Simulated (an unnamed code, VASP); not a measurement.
**One calculation of TiAl3, two programs**

The input INCAR:

```
PREC = Accurate
ENCUT = 500
EDIFF = 1E-6
ISMEAR = 1
SIGMA = 0.01
LREAL = False
LASPH = True
NELM = 120
ALGO = Normal
ISIF = 2
LWAVE = False
LCHARG = False
GGA = PS
NBANDS = 18
GGA_COMPAT = False
```

The input KPOINTS:

```
regular mesh
0
Gamma
  14 10 10
```

File POSCAR:

```
TiAl3
1.0
    2.8396770000      0.0000000000      0.0000000000
    0.0000000000      4.6812640000      0.0000000000
    0.0000000000      0.0000000000      4.9007420000
Ti Al
1 3
Direct
    0.0000000000      0.5000000000      0.1659160000
    0.5000000000      0.5000000000      0.6672710000
    0.5000000000      0.0000000000      0.3309120000
    0.0000000000      0.0000000000      0.8359000000
```

Input for the unnamed code:

```yaml
crystal:
  lattice:
    - [2.839677, 0.0, 0.0]
    - [0.0, 4.681264, 0.0]
    - [0.0, 0.0, 4.900742]
  atoms:
    - { symbol: Ti, position: [0.0, 0.5, 0.165916] }
    - { symbol: Al, position: [0.5, 0.5, 0.667271] }
    - { symbol: Al, position: [0.5, 0.0, 0.330912] }
    - { symbol: Al, position: [0.0, 0.0, 0.8359] }
basis:
  ecutwfc: 420
kpoints:
  mp_grid: { grid: [14, 10, 10] }
hamiltonian:
  xc: pbesol
scf:
  occupations: { method: methfessel_paxton, width: 0.01 }
output:
  forces: true
  stress: true
  eigenvalues: true
```

Alike in both runs: task single point; functional PBEsol; k mesh 14 × 10 × 10; occupations methfessel-paxton of order 1, width 0.01 eV; no spin polarisation.

```csv
,VASP,unnamed code
version,VASP 6.6.1,unnamed code
potentials or method,"VASP PAW PBE potentials, release 64 (Ti_sv, Al)","scalar-relativistic, plane waves, PAW"
plane-wave cutoff (eV),500,420
valence electrons in the cell,21,21
```

The unnamed code gave:

```
gap on the k mesh at the Fermi level (eV)                     : none
pressure (GPa)                                                : -2.5
traceless stress, the component that is largest in VASP (GPa) : -1.51
rms of the force components (eV/Å)                            : 0.023
```

Q: Which values does VASP return?

A: gap on the k mesh at the Fermi level (eV): none; pressure (GPa): -2.4; traceless stress, the component that is largest in VASP (GPa): -1.52; rms of the force components (eV/Å): 0.022.

VASP's potentials were made for PBE, not for PBEsol. Atom by atom the forces differ by 0.001 eV/Å (rms over components). A gap of «none» marks a metal or a gap that the smearing closes. With one functional, cell and mesh, what is left measures potentials, basis and numerics.

Time and hardware:

- unnamed code: 16 s of wall time on 1 thread of a virtual AMD Turin (Zen 5), started by `dft run input.yaml --threads 1 --pin off --max-ram 2560MiB --backend cpu --events-out ev --progress --plain --runs-dir out`.

Each run was timed once on a host shared with other jobs, which can slow it. A time includes anything else that the run computed. The unnamed code was a development build. These times show the scale of the cost.
